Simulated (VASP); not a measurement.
# SnO (I-4m2) in VASP: single point with r2SCAN

Aim: the single point of SnO with r2SCAN.

All numbers are computed with VASP 6.6.1; they aren't measurements. Logs are shortened: lines on timing, memory, paths and dates and some standing lists are left out, and cuts for length are marked.

### Step 1. The cell of the first run

It takes space group I-4m2 (No. 119, tetragonal). Conventional cell: a = 3.830 Å, b = 3.830 Å, c = 5.435 Å, α = 90.00°, β = 90.00°, γ = 90.00°. Sn (site symmetry -4m2) has 4 O at 2.35 Å within 3.1 Å. O (site symmetry -4m2) has 4 Sn at 2.35 Å within 3.1 Å.

### Step 2. Single point, r2SCAN (uniaxial x strain +0.3%)

The input, POSCAR:

```
SnO
1.0
    0.0000000000      2.7082147176      2.7082147176
    2.7176934691      0.0000000000      2.7082147176
    2.7176934691      2.7082147176      0.0000000000
Sn O
1 1
Direct
    0.0000000000      0.0000000000      0.0000000000
    0.2500000000      0.2500000000      0.2500000000
```

The input, INCAR.step1:

```
  PREC = Accurate
  ENCUT = 660
  ISMEAR = -1
  SIGMA = 0.02
  LREAL = F
  LASPH = T
  NELM = 120
  NBANDS = 17
  GGA = PE
  ALGO = Normal
  EDIFF = 1E-5
  LWAVE = T
  LCHARG = F
  GGA_COMPAT = F
```

The input, INCAR.step2:

```
  PREC = Accurate
  ENCUT = 660
  EDIFF = 1E-6
  ISMEAR = -1
  SIGMA = 0.02
  LREAL = F
  LASPH = T
  NELM = 120
  ALGO = Normal
  ISIF = 2
  LWAVE = F
  LCHARG = F
  METAGGA = R2SCAN
  LMIXTAU = T
  NBANDS = 17
  ISTART = 1
  GGA_COMPAT = F
```

The input, KPOINTS:

```
regular mesh
0
Gamma
  8 8 8
```

Potentials or basis: VASP PAW PBE potentials, release 64 (Sn_d, O).

On the command line:

```console
$ cat potpaw_PBE.64/Sn_d/POTCAR potpaw_PBE.64/O/POTCAR > POTCAR
$ cp INCAR.step1 INCAR
$ mpirun -np 1 vasp_std > vasp.out
$ cp INCAR.step2 INCAR
$ mpirun -np 1 vasp_std > vasp.out
```

OUTCAR:

```text
PREC = Accurate
   ENCUT = 660
   EDIFF = 1E-6
   ISMEAR = -1
   LREAL = F
   LASPH = T
   NELM = 120
   ISIF = 2
   METAGGA = R2SCAN
   ISTART = 1

 ion  position               nearest neighbor table
   1  0.000  0.000  0.000-   2 2.35   2 2.35   2 2.35   2 2.35
   2  0.250  0.250  0.250-   1 2.35   1 2.35   1 2.35   1 2.35

  LATTYP: Found a body centered tetragonal cell.
 ALAT       =     3.8299939834
 C/A-ratio  =     1.4191633098

  Lattice vectors:

 A1 = (   2.7176934691,   0.0000000000,   2.7082147176)
 A2 = (   2.7176934691,   0.0000000000,  -2.7082147176)
 A3 = (  -2.7176934691,   2.7082147176,   0.0000000000)

Analysis of symmetry for initial positions (statically):
=====================================================================
 Subroutine PRICEL returns:
 Original cell was already a primitive cell.

 Routine SETGRP: Setting up the symmetry group for a
 body centered tetragonal supercell.

 Subroutine GETGRP returns: Found  8 space group operations
 (whereof  8 operations were pure point group operations)
 out of a pool of 16 trial point group operations.

The static configuration has the point symmetry D_2d.

Analysis of symmetry for dynamics (positions and initial velocities):
=====================================================================
 Subroutine PRICEL returns:
 Original cell was already a primitive cell.

 Routine SETGRP: Setting up the symmetry group for a
 body centered tetragonal supercell.

 Subroutine GETGRP returns: Found  8 space group operations
 (whereof  8 operations were pure point group operations)
 out of a pool of 16 trial point group operations.

The dynamic configuration has the point symmetry D_2d.

 Subroutine INISYM returns: Found  8 space group operations
 (whereof  8 operations are pure point group operations),
 and found     1 'primitive' translations

----------------------------------------------------------------------------------------

                                     Primitive cell

  volume of cell :      39.8654

  direct lattice vectors                    reciprocal lattice vectors
     0.000000000  2.708214718  2.708214718    -0.183979542  0.184623470  0.184623470
     2.717693469  0.000000000  2.708214718     0.183979542 -0.184623470  0.184623470
     2.717693469  2.708214718  0.000000000     0.183979542  0.184623470 -0.184623470

  length of vectors
     3.829993983  3.836702327  3.836702327     0.319405892  0.319405892  0.319405892

[... 79 lines left out ...]
   NELM   =    120;   NELMIN=  2; NELMDL=  0     # of ELM steps
   EDIFF  = 0.1E-05   stopping-criterion for ELM
   LREAL  =      F    real-space projection
   EDIFFG = 0.1E-04   stopping-criterion for IOM
   NSW    =      0    number of steps for IOM
   IBRION =     -1    ionic relax: 0-MD 1-quasi-New 2-CG
   NFREE  =      0    steps in history (QN), initial steepest desc. (CG)
   ISIF   =      2    stress and relaxation
   ISYM   =      2    0-nonsym 1-usesym 2-fastsym
   POTIM  = 0.5000    time-step for ionic-motion
   TEBEG  =    0.0;   TEEND  =   0.0 temperature during run
   PSTRESS=    0.0 pullay stress
   NELECT =      20.0000    total number of electrons
   NUPDOWN=      -1.0000    fix difference up-down
   EMIN   =  10.00;   EMAX   =-10.00  energy-range for DOS
   EFERMI =   0.00;   METHOD = LEGACY
   ISMEAR =    -1;   SIGMA  =   0.02  broadening in eV -4-tet -1-fermi 0-gaus
   EFERMI_NEDOS =   21; number of points for ismear=-14 and -15
   IALGO  =     38    algorithm
   IMIX   =      4    mixing-type and parameters
     AMIX     =   0.40;   BMIX     =  1.00
     AMIX_MAG =   1.60;   BMIX_MAG =  1.00
  volume/ion in A,a.u.               =      19.93       134.51
  Fermi-wavevector in a.u.,A,eV,Ry     =   1.300826  2.458205 23.023082  1.692149
  Thomas-Fermi vector in A             =   2.432000
   LORBIT       =      0    0 simple, 1 ext, 2 COOP (PROOUT), +10 PAW based schemes
   METAGGA = R2SCAN    functional components
   LHFCALC =     F    Hartree Fock is set to
   AEXX    =    0.0000 exact exchange contribution
   IVDW    =     0    specifies the selected vdW correction
   LEPSILON=     F    determine dielectric tensor
   LRPA    =     F    only Hartree local field effects (RPA)
 non-spin polarized calculation
  energy-cutoff  :      660.00
  volume of cell :       39.87
 maximum number of plane-waves:      1548
   NGX = 17   NGY = 17   NGZ = 17

 number of electron      20.0000001 magnetization

 Free energy of the ion-electron system (eV)
  ---------------------------------------------------
  ext. energy  EPLUGINS =         0.00000000
  ---------------------------------------------------
  free energy    TOTEN  =       -32.20552654 eV

  energy without entropy =      -32.20513072  energy(sigma->0) =      -32.20532863

 E-fermi :   6.0826     XC(G=0): -10.2652

 val. band max:        6.0824132953   @ k =  -0.2500   0.5000   0.2500
 cond. band min:       6.1980694833   @ k =   0.5000  -0.3750   0.1250
 fundamental gap:      0.1156561879
 Fermi energy:         6.0825814864

 k-point     1 :       0.0000    0.0000    0.0000
  band No.  band energies     occupation
      1     -16.4844      2.00000
      2     -16.4831      2.00000
      3     -16.4831      2.00000
      4     -16.4305      2.00000
      5     -16.4303      2.00000
      6     -14.1307      2.00000
[... 457 lines left out ...]
      4     -16.4302      2.00000
      5     -16.4197      2.00000
      6     -13.6831      2.00000
[... 9 lines left out ...]
     16      17.6715      0.00000
     17      19.9496      0.00000

 [... further k-points ...]

------------------------ aborting loop because EDIFF is reached ----------------------------------------

  FORCE on cell =-STRESS in cart. coord.  units (eV):
  Direction    XX          YY          ZZ          XY          YZ          ZX
  --------------------------------------------------------------------------------------
  -------------------------------------------------------------------------------------
  Total        0.0020662      0.0032837      0.0032837      0.0000000      0.0000000      0.0000000
  in kB        0.0830398      0.1319703      0.1319703      0.0000000      0.0000000      0.0000000
  external PRESSURE =       0.1156602 kB  Pullay stress =       0.0000000 kB

 VOLUME and BASIS-vectors are now :
 -----------------------------------------------------------------------------
  energy-cutoff  :      660.00
  volume of cell :       39.87
      direct lattice vectors                 reciprocal lattice vectors
     0.000000000  2.708214718  2.708214718    -0.183979542  0.184623470  0.184623470
     2.717693469  0.000000000  2.708214718     0.183979542 -0.184623470  0.184623470
     2.717693469  2.708214718  0.000000000     0.183979542  0.184623470 -0.184623470

 POSITION                                       TOTAL-FORCE (eV/Angst)
 -----------------------------------------------------------------------------------
      0.00000      0.00000      0.00000        -0.000000     -0.000000     -0.000000
      1.35885      1.35411      1.35411         0.000000      0.000000      0.000000
 -----------------------------------------------------------------------------------
    total drift:                               -0.000000     -0.000000      0.000000

  FREE ENERGIE OF THE ION-ELECTRON SYSTEM (eV)
  ---------------------------------------------------
  free  energy   TOTEN  =       -32.2055265424 eV

  energy  without entropy=      -32.2051307211  energy(sigma->0) =      -32.20532863
```

It took 2.3 min on 1 thread of Intel Xeon 8481C, shared host; peak memory 0.22 GiB.

What came out:

- Free energy: -32.2055 eV
- Pressure: 0.0 GPa
- Band gap on the k mesh: zero (bands 10 and 11 overlap by 0.20 eV)

Levels at points of the mesh, in eV from the Fermi level:
```
           k point  band 7  band 8  band 9  band 10  band 11  band 12  band 13  band 14
(0.00, 0.00, 0.00)   -6.50   -3.98   -3.97    -3.97     4.62     4.62     4.64     9.43
(0.50, 0.00, 0.00)   -8.33   -4.42   -4.40    -2.48     1.72     4.75     4.78     8.85
(0.50, 0.50, 0.00)   -8.13   -5.18   -5.18    -0.61    -0.20     5.41     5.46     5.59
(0.00, 0.50, 0.50)   -8.16   -5.16   -5.16    -0.61    -0.18     5.45     5.45     5.59
```

Caveat: the cell differs from its parent crystal (uniaxial x strain +0.3%); the structure was generated, so it needn't be the stable form of SnO; semilocal functionals underestimate gaps, and a narrow one can read as zero; the PAW data sets were made with another functional, which shifts forces and pressure a little; spin-orbit coupling is left out, which moves the levels of the heavy elements.

The gap in the log of VASP goes by the Fermi energy; the results here count the filled bands.